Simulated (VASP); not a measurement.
# NaGeS3 (Pm-3m) in VASP: a series of runs

The runs below take NaGeS3 through single point, with PBEsol.

All numbers are computed with VASP 6.6.1; they aren't measurements. Logs are shortened: lines on timing, memory, paths and dates and some standing lists are left out, and cuts for length are marked.

### 1 The cell of the first run

Symmetry: Pm-3m, No. 221, cubic system. The conventional cell has a = 4.749 Å, b = 4.749 Å, c = 4.749 Å, α = 90.00°, β = 90.00°, γ = 90.00°. Within 4.4 Å of Na (site symmetry m-3m) lie 12 S at 3.36 Å and 8 Ge at 4.11 Å. Within 3.1 Å of Ge (site symmetry m-3m) lie 6 S at 2.37 Å. Within 3.1 Å of S (site symmetry 4/mmm) lie 2 Ge at 2.37 Å.

### 2 Single point, PBEsol

INCAR

```
PREC = Accurate
ENCUT = 500
EDIFF = 1E-6
ISMEAR = 1
SIGMA = 0.1
LREAL = F
LASPH = T
NELM = 120
ALGO = Normal
ISIF = 2
LWAVE = F
LCHARG = F
GGA = PS
NBANDS = 28
GGA_COMPAT = F
```

KPOINTS

```
regular mesh
0
Gamma
  5 5 5
```

POSCAR

```
NaGeS3
1.0
    4.7489831846      0.0000000000      0.0000000000
    0.0000000000      4.7489831846      0.0000000000
    0.0000000000      0.0000000000      4.7489831846
Na Ge S
1 1 3
Direct
    0.0000000000      0.0000000000      0.0000000000
    0.5000000000      0.5000000000      0.5000000000
    0.5000000000      0.5000000000      0.0000000000
    0.0000000000      0.5000000000      0.5000000000
    0.5000000000      0.0000000000      0.5000000000
```

Potentials or basis: VASP PAW PBE potentials, release 64 (Na_pv, Ge_d, S).

Run with:

```console
$ cat potpaw_PBE.64/Na_pv/POTCAR potpaw_PBE.64/Ge_d/POTCAR potpaw_PBE.64/S/POTCAR > POTCAR
$ mpirun -np 1 vasp_std > vasp.out
```

OUTCAR:

```text
PREC = Accurate
   ENCUT = 500
   EDIFF = 1E-6
   ISMEAR = 1
   LREAL = F
   LASPH = T
   NELM = 120
   ISIF = 2
   GGA = PS

 ion  position               nearest neighbor table
   1  0.000  0.000  0.000-
   2  0.500  0.500  0.500-   3 2.37   4 2.37   5 2.37   3 2.37   5 2.37   4 2.37
   3  0.500  0.500  0.000-   2 2.37   2 2.37
   4  0.000  0.500  0.500-   2 2.37   2 2.37
   5  0.500  0.000  0.500-   2 2.37   2 2.37

  LATTYP: Found a simple cubic cell.
 ALAT       =     4.7489831846

  Lattice vectors:

 A1 = (   4.7489831846,   0.0000000000,   0.0000000000)
 A2 = (   0.0000000000,   4.7489831846,   0.0000000000)
 A3 = (   0.0000000000,   0.0000000000,   4.7489831846)

Analysis of symmetry for initial positions (statically):
=====================================================================
 Subroutine PRICEL returns:
 Original cell was already a primitive cell.

 Routine SETGRP: Setting up the symmetry group for a
 simple cubic supercell.

 Subroutine GETGRP returns: Found 48 space group operations
 (whereof 48 operations were pure point group operations)
 out of a pool of 48 trial point group operations.

The static configuration has the point symmetry O_h .

Analysis of symmetry for dynamics (positions and initial velocities):
=====================================================================
 Subroutine PRICEL returns:
 Original cell was already a primitive cell.

 Routine SETGRP: Setting up the symmetry group for a
 simple cubic supercell.

 Subroutine GETGRP returns: Found 48 space group operations
 (whereof 48 operations were pure point group operations)
 out of a pool of 48 trial point group operations.

The dynamic configuration has the point symmetry O_h .

 Subroutine INISYM returns: Found 48 space group operations
 (whereof 48 operations are pure point group operations),
 and found     1 'primitive' translations

----------------------------------------------------------------------------------------

                                     Primitive cell

  volume of cell :     107.1031

  direct lattice vectors                    reciprocal lattice vectors
     4.748983185  0.000000000  0.000000000     0.210571392  0.000000000  0.000000000
     0.000000000  4.748983185  0.000000000     0.000000000  0.210571392  0.000000000
     0.000000000  0.000000000  4.748983185     0.000000000  0.000000000  0.210571392

  length of vectors
     4.748983185  4.748983185  4.748983185     0.210571392  0.210571392  0.210571392

  position of ions in fractional coordinates (direct lattice)
     0.000000000  0.000000000  0.000000000
     0.500000000  0.500000000  0.500000000
     0.500000000  0.500000000  0.000000000
     0.000000000  0.500000000  0.500000000
     0.500000000  0.000000000  0.500000000

  ion indices of the primitive-cell ions
   primitive index   ion index
                 1           1
                 2           2
                 3           3
                 4           4
                 5           5

----------------------------------------------------------------------------------------

 KPOINTS: regular mesh

Automatic generation of k-mesh.
 Grid dimensions read from file:
 generate k-points for:    5    5    5

 Generating k-lattice:

  Cartesian coordinates                     Fractional coordinates (reciprocal lattice)
     0.042114278  0.000000000  0.000000000     0.200000000  0.000000000  0.000000000
     0.000000000  0.042114278  0.000000000     0.000000000  0.200000000  0.000000000
     0.000000000  0.000000000  0.042114278     0.000000000  0.000000000  0.200000000

  Length of vectors
     0.042114278  0.042114278  0.042114278

  Shift w.r.t. Gamma in fractional coordinates (k-lattice)
     0.000000000  0.000000000  0.000000000

 Subroutine IBZKPT returns following result:
 ===========================================

 Found     10 irreducible k-points:

 Following reciprocal coordinates:
            Coordinates               Weight
  0.000000  0.000000  0.000000      1.000000
  0.200000  0.000000  0.000000      6.000000
  0.400000  0.000000  0.000000      6.000000
  0.200000  0.200000  0.000000     12.000000
  0.400000  0.200000  0.000000     24.000000
  0.400000  0.400000  0.000000     12.000000
  0.200000  0.200000  0.200000      8.000000
  0.400000  0.200000  0.200000     24.000000
  0.400000  0.400000  0.200000     24.000000
  0.400000  0.400000  0.400000      8.000000
   k-points           NKPTS =     10   k-points in BZ     NKDIM =     10   number of bands    NBANDS=     28
   number of dos      NEDOS =    301   number of ions     NIONS =      5
   total plane-waves  NPLWV =  46656
   dimension x,y,z NGX =    36 NGY =   36 NGZ =   36
   dimension x,y,z NGXF=    72 NGYF=   72 NGZF=   72
   ions per type =               1   1   3
   NGX,Y,Z   is equivalent  to a cutoff of  12.60, 12.60, 12.60 a.u.
   NGXF,Y,Z  is equivalent  to a cutoff of  25.20, 25.20, 25.20 a.u.
 SYSTEM =  unknown system
   PREC   = accura    normal or accurate (medium, high low for compatibility)
   ISTART =      0    job   : 0-new  1-cont  2-samecut
   ICHARG =      2    charge: 1-file 2-atom 10-const
   ISPIN  =      1    spin polarized calculation?
   LNONCOLLINEAR =      F non collinear calculations
   LSORBIT =      F    spin-orbit coupling
   LASPH  =      T    aspherical Exc in radial PAW
   ENCUT  =  500.0 eV  36.75 Ry    6.06 a.u.   8.66  8.66  8.66*2*pi/ulx,y,z
   NELM   =    120;   NELMIN=  2; NELMDL= -5     # of ELM steps
   EDIFF  = 0.1E-05   stopping-criterion for ELM
   LREAL  =      F    real-space projection
   EDIFFG = 0.1E-04   stopping-criterion for IOM
   NSW    =      0    number of steps for IOM
   IBRION =     -1    ionic relax: 0-MD 1-quasi-New 2-CG
   NFREE  =      0    steps in history (QN), initial steepest desc. (CG)
   ISIF   =      2    stress and relaxation
   ISYM   =      2    0-nonsym 1-usesym 2-fastsym
   POTIM  = 0.5000    time-step for ionic-motion
   TEBEG  =    0.0;   TEEND  =   0.0 temperature during run
   PSTRESS=    0.0 pullay stress
   NELECT =      39.0000    total number of electrons
   NUPDOWN=      -1.0000    fix difference up-down
   EMIN   =  10.00;   EMAX   =-10.00  energy-range for DOS
   EFERMI =   0.00;   METHOD = LEGACY
   ISMEAR =     1;   SIGMA  =   0.10  broadening in eV -4-tet -1-fermi 0-gaus
   EFERMI_NEDOS =   21; number of points for ismear=-14 and -15
   IALGO  =     38    algorithm
   IMIX   =      4    mixing-type and parameters
     AMIX     =   0.40;   BMIX     =  1.00
     AMIX_MAG =   1.60;   BMIX_MAG =  1.00
  volume/ion in A,a.u.               =      21.42       144.55
  Fermi-wavevector in a.u.,A,eV,Ry     =   1.169039  2.209164 18.594438  1.366653
  Thomas-Fermi vector in A             =   2.305518
   LORBIT       =      0    0 simple, 1 ext, 2 COOP (PROOUT), +10 PAW based schemes
   GGA     = PS    functional components
   LHFCALC =     F    Hartree Fock is set to
   AEXX    =    0.0000 exact exchange contribution
   IVDW    =     0    specifies the selected vdW correction
   LEPSILON=     F    determine dielectric tensor
   LRPA    =     F    only Hartree local field effects (RPA)
 non-spin polarized calculation
 Methfessel and Paxton  Order N= 1 SIGMA  =   0.10
  energy-cutoff  :      500.00
  volume of cell :      107.10
 maximum number of plane-waves:      2754
 NGX is ok and might be reduce to    36

 number of electron      39.0000026 magnetization

 Free energy of the ion-electron system (eV)
  ---------------------------------------------------
  ext. energy  EPLUGINS =         0.00000000
  ---------------------------------------------------
  free energy    TOTEN  =       -20.05863728 eV

  energy without entropy =      -20.05707707  energy(sigma->0) =      -20.05811721

 E-fermi :   2.7825     XC(G=0):  -9.3175

 val. band max:        2.7390051598   @ k =   0.4000   0.2000   0.2000
 cond. band min:       2.8497393716   @ k =   0.4000   0.2000   0.2000
 fundamental gap:      0.1107342118
 Fermi energy:         2.7825460298

 k-point     1 :       0.0000    0.0000    0.0000
  band No.  band energies     occupation
      1     -21.8871      2.00000
      2     -21.8871      2.00000
      3     -21.8224      2.00000
      4     -21.8224      2.00000
      5     -21.8224      2.00000
      6     -20.0064      2.00000
[... 20 lines left out ...]
     27       9.5014      0.00000
     28      13.4116      0.00000

 k-point     2 :       0.2000    0.0000    0.0000
  band No.  band energies     occupation
      1     -21.8871      2.00000
      2     -21.8851      2.00000
      3     -21.8226      2.00000
      4     -21.8226      2.00000
      5     -21.8224      2.00000
      6     -20.0070      2.00000
[... 20 lines left out ...]
     27      10.2140      0.00000
     28      11.0903      0.00000

 k-point     3 :       0.4000    0.0000    0.0000
  band No.  band energies     occupation
      1     -21.8871      2.00000
      2     -21.8818      2.00000
      3     -21.8228      2.00000
      4     -21.8228      2.00000
      5     -21.8225      2.00000
      6     -20.0080      2.00000
[... 20 lines left out ...]
     27      10.7406      0.00000
     28      11.7829      0.00000

 k-point     4 :       0.2000    0.2000    0.0000
  band No.  band energies     occupation
      1     -21.8861      2.00000
      2     -21.8840      2.00000
      3     -21.8227      2.00000
      4     -21.8226      2.00000
      5     -21.8226      2.00000
      6     -20.0070      2.00000
[... 20 lines left out ...]
     27      10.3971      0.00000
     28      10.8161      0.00000

 k-point     5 :       0.4000    0.2000    0.0000
  band No.  band energies     occupation
      1     -21.8857      2.00000
      2     -21.8811      2.00000
      3     -21.8229      2.00000
      4     -21.8228      2.00000
      5     -21.8226      2.00000
      6     -20.0079      2.00000
[... 20 lines left out ...]
     27      10.4425      0.00000
     28      11.0050      0.00000

 k-point     6 :       0.4000    0.4000    0.0000
  band No.  band energies     occupation
      1     -21.8844      2.00000
      2     -21.8790      2.00000
      3     -21.8231      2.00000
      4     -21.8228      2.00000
      5     -21.8228      2.00000
      6     -20.0077      2.00000
[... 20 lines left out ...]
     27      11.0088      0.00000
     28      11.1349      0.00000

 k-point     7 :       0.2000    0.2000    0.2000
  band No.  band energies     occupation
      1     -21.8840      2.00000
      2     -21.8840      2.00000
      3     -21.8227      2.00000
      4     -21.8227      2.00000
      5     -21.8227      2.00000
      6     -20.0070      2.00000
[... 20 lines left out ...]
     27      10.1185      0.00000
     28      11.0720      0.00000

 k-point     8 :       0.4000    0.2000    0.2000
  band No.  band energies     occupation
      1     -21.8840      2.00000
      2     -21.8807      2.00000
      3     -21.8229      2.00000
      4     -21.8229      2.00000
      5     -21.8227      2.00000
      6     -20.0078      2.00000
[... 20 lines left out ...]
     27      10.7315      0.00000
     28      11.3547      0.00000

 k-point     9 :       0.4000    0.4000    0.2000
  band No.  band energies     occupation
      1     -21.8824      2.00000
      2     -21.8790      2.00000
      3     -21.8232      2.00000
      4     -21.8229      2.00000
      5     -21.8229      2.00000
      6     -20.0076      2.00000
[... 20 lines left out ...]
     27      10.8084      0.00000
     28      11.6117      0.00000

 k-point    10 :       0.4000    0.4000    0.4000
  band No.  band energies     occupation
      1     -21.8790      2.00000
      2     -21.8790      2.00000
      3     -21.8231      2.00000
      4     -21.8231      2.00000
      5     -21.8231      2.00000
      6     -20.0075      2.00000
[... 20 lines left out ...]
     27      11.6074      0.00000
     28      11.6074      0.00000

------------------------ aborting loop because EDIFF is reached ----------------------------------------

  FORCE on cell =-STRESS in cart. coord.  units (eV):
  Direction    XX          YY          ZZ          XY          YZ          ZX
  --------------------------------------------------------------------------------------
  -------------------------------------------------------------------------------------
  Total       -0.4097957     -0.4097957     -0.4097957     -0.0000000     -0.0000000      0.0000000
  in kB       -6.1302207     -6.1302207     -6.1302207     -0.0000000     -0.0000000      0.0000000
  external PRESSURE =      -6.1302207 kB  Pullay stress =       0.0000000 kB

 VOLUME and BASIS-vectors are now :
 -----------------------------------------------------------------------------
  energy-cutoff  :      500.00
  volume of cell :      107.10
      direct lattice vectors                 reciprocal lattice vectors
     4.748983185  0.000000000  0.000000000     0.210571392  0.000000000  0.000000000
     0.000000000  4.748983185  0.000000000     0.000000000  0.210571392  0.000000000
     0.000000000  0.000000000  4.748983185     0.000000000  0.000000000  0.210571392

 POSITION                                       TOTAL-FORCE (eV/Angst)
 -----------------------------------------------------------------------------------
      0.00000      0.00000      0.00000         0.000000      0.000000      0.000000
      2.37449      2.37449      2.37449         0.000000      0.000000      0.000000
      2.37449      2.37449      0.00000         0.000000      0.000000      0.000000
      0.00000      2.37449      2.37449         0.000000      0.000000      0.000000
      2.37449      0.00000      2.37449         0.000000      0.000000      0.000000
 -----------------------------------------------------------------------------------
    total drift:                                0.000000      0.000000      0.000000

  FREE ENERGIE OF THE ION-ELECTRON SYSTEM (eV)
  ---------------------------------------------------
  free  energy   TOTEN  =       -20.0586372777 eV

  energy  without entropy=      -20.0570770704  energy(sigma->0) =      -20.05811721
```

It took 23 s on 1 thread of Intel Xeon 8481C, shared host; peak memory 0.21 GiB.

What came out:

* Free energy: -20.0586 eV
* Pressure: -0.6 GPa
* Band gap on the k mesh: zero (an odd number of electrons rules out a gap without spin polarisation)

Levels at points of the mesh, in eV from the Fermi level:
| k point | band 16 | band 17 | band 18 | band 19 | band 20 | band 21 | band 22 | band 23 | band 24 | band 25 |
| --- | --- | --- | --- | --- | --- | --- | --- | --- | --- | --- |
| (0.00, 0.00, 0.00) | -0.49 | -0.49 | -0.49 | -0.31 | -0.31 | -0.31 | 3.84 | 6.05 | 6.05 | 6.05 |

Caveat: the PAW data sets were made with another functional, which shifts forces and pressure a little; an odd number of electrons without spin polarisation forces a metal; a magnetic or distorted state may lie lower.

### 3 Single point, PBEsol

This run uses another cell than the first one, of 21.00 Å³/atom.

Edit INCAR of step 2 so:

```diff
@@ -11,4 +11,6 @@
 LWAVE = F
-LCHARG = F
+LCHARG = T
 GGA = PS
+LELF = T
+LVHAR = T
 NBANDS = 28
```

KPOINTS

```
Automatic mesh
0
Gamma
  5 5 5
```

Edit POSCAR of step 2 so:

```diff
@@ -2,5 +2,5 @@
 1.0
-    4.7489831846      0.0000000000      0.0000000000
-    0.0000000000      4.7489831846      0.0000000000
-    0.0000000000      0.0000000000      4.7489831846
+    4.7174275472      0.0000000000      0.0000000000
+    0.0000000000      4.7174275472      0.0000000000
+    0.0000000000      0.0000000000      4.7174275472
 Na Ge S
```

Potentials or basis: VASP PAW PBE potentials, release 64 (Na_pv, Ge_d, S).

Run with:

```console
$ cat potpaw_PBE.64/Na_pv/POTCAR potpaw_PBE.64/Ge_d/POTCAR potpaw_PBE.64/S/POTCAR > POTCAR
$ mpirun -np 1 vasp_std > vasp.out
```

It took 32 s on 1 thread of Intel Xeon (Emerald Rapids), shared host; peak memory 0.21 GiB.

It converged, with:

```yaml
Free_energy: -20.0582 eV
Pressure: 0.5 GPa
Band_gap_on_the_k_mesh: zero (an odd number of electrons rules out a gap without spin polarisation)
```

Levels at points of the mesh, in eV from the Fermi level:
```
           k point  band 18  band 19  band 20  band 21  band 22  band 23
(0.00, 0.00, 0.00)    -0.51    -0.32    -0.32    -0.32     3.91     6.01
```

Caveat: the PAW data sets were made with another functional, which shifts forces and pressure a little; an odd number of electrons without spin polarisation forces a metal; a magnetic or distorted state may lie lower.

The gap in the log of VASP goes by the Fermi energy; the results here count the filled bands.